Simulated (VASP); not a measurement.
A run of VASP 6.6.1 is set up as follows.

INCAR

```
SYSTEM = Mg3Sc
ALGO = Normal ; EDIFF = 1E-6
ENCUT = 600 ; GGA = CA
GGA_COMPAT = .False. ; ISIF = 2
ISMEAR = 1 ; LASPH = .True.
LCHARG = .False. ; LREAL = .False.
LWAVE = .False. ; NBANDS = 16
NELM = 120 ; PREC = Accurate
SIGMA = 0.15
```

KPOINTS

```
k-points
0
Gamma
  4 4 4
  0 0 0
```

File POSCAR:

```
Mg3Sc
1.0
    4.5131440000      0.0000000000      0.0000000000
    0.0000000000      4.5131440000      0.0000000000
    0.0000000000      0.0000000000      4.5131440000
Mg Sc
3 1
Direct
    0.5194575634      0.4928237597     -0.0205460973
    0.4965759114      0.0014569498      0.4929254863
    0.0006478811      0.5041561915      0.4771662730
    0.0198103487      0.0031452190     -0.0112417935
```

Potentials or basis: VASP PAW LDA potentials, release 64 (Mg, Sc_sv).

Run with:

```sh
$ cat potpaw_LDA.64/Mg/POTCAR potpaw_LDA.64/Sc_sv/POTCAR > POTCAR
$ mpirun -np 1 vasp_std > vasp.out
```

(1) What does it give for the pressure?

(2) Predict the largest force.

(3) Estimate the band gap on the k mesh.

Answers

(1) -2.9 GPa.

(2) 0.277 eV/Å.

(3) zero (an odd number of electrons rules out a gap without spin polarisation).

The LDA single point behind this (4 atoms in its input) took 47 s (wall time) on one MPI rank of Intel Xeon 8481C. The host was shared with other jobs, which can slow a run.
